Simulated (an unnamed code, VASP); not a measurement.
**C: VASP beside the unnamed code**

Contents of INCAR:

```
SYSTEM = C
PREC = Accurate
ENCUT = 600
EDIFF = 1E-6
ISMEAR = 0
SIGMA = 0.1
LREAL = .False.
LASPH = .True.
NELM = 60
ALGO = Normal
ISIF = 3
LWAVE = .False.
LCHARG = .False.
GGA = PE
IBRION = 2
NSW = 90
EDIFFG = -0.04
```

Contents of KPOINTS:

```
Automatic mesh
0
Gamma
  8 12 8
  0 0 0
```

File POSCAR:

```
C
1.0
    2.0266764400      0.0000000000      0.0000000000
    0.0000000000      1.3614597500      0.0000000000
   -0.8771826400      0.0000000000      2.3216331700
C
1
Direct
    0.5000000000      0.0000000000      0.0000000000
```

Input for the unnamed code:

```yaml
crystal:
  lattice:
    - [2.02667644, 0.0, 0.0]
    - [0.0, 1.36145975, 0.0]
    - [-0.87718264, 0.0, 2.32163317]
  atoms:
    - { symbol: C, position: [0.5, 0.0, 0.0] }
basis:
  ecutwfc: 420
kpoints:
  mp_grid: { grid: [8, 12, 8] }
hamiltonian:
  xc: pbe
scf:
  occupations: { method: gaussian, width: 0.1 }
  lower_state_search: "off"
output:
  forces: true
  stress: true
  eigenvalues: true
relax:
  adjacent_minimum: "off"
  f_tol: 0.04
  max_steps: 70
  cell: { stress_tol: 0.4 }
```

Alike in both runs: task relaxation of cell and atoms; functional PBE; k mesh 8 × 12 × 8; occupations gaussian, width 0.1 eV; no spin polarisation.

|  | VASP | unnamed code |
| --- | --- | --- |
| version | VASP 6.6.1 | unnamed code |
| potentials or method | VASP PAW PBE potentials, release 64 (C), cutoff 600 eV | scalar-relativistic, plane waves, PAW |
| valence electrons in the cell | 4 | 4 |

The unnamed code gave:

```
gap on the k mesh at the Fermi level, each at its own relaxed structure (eV) : none
relaxed volume (Å³/atom)                                                     : 12.27
relaxed cell length with the largest relative difference (Å)                 : 3.296
```

Task: Which values does VASP return?

Result: gap on the k mesh at the Fermi level, each at its own relaxed structure (eV): none; relaxed volume (Å³/atom): 10.65; relaxed cell length with the largest relative difference (Å): 2.907.

A gap of «none» marks a metal or a gap that the smearing closes. One of these differences is far larger than is usual between the two programs; its cause wasn't traced.

The k mesh is coarse, so the values compare programs but aren't converged. Noted on VASP's run: the volume moved by over 15 %.

How long it took:

|  | VASP | unnamed code |
| --- | --- | --- |
| wall time | not given | 24 s |
| run on | 1 core | 1 thread |
| processor | Intel Xeon Platinum 8375C (Ice Lake) | Intel Xeon at 2.7 GHz |
| launch command | `mpirun -np 1 vasp_std > vasp.out` | `dft run input.yaml --threads 1 --pin off --max-ram 2560MiB --backend cpu --events-out ev --progress --plain --runs-dir out` |

Each run was timed once on a shared host, so it is rough. The unnamed code's time covers its whole relaxation, of 21 steps. The unnamed code was a development build.
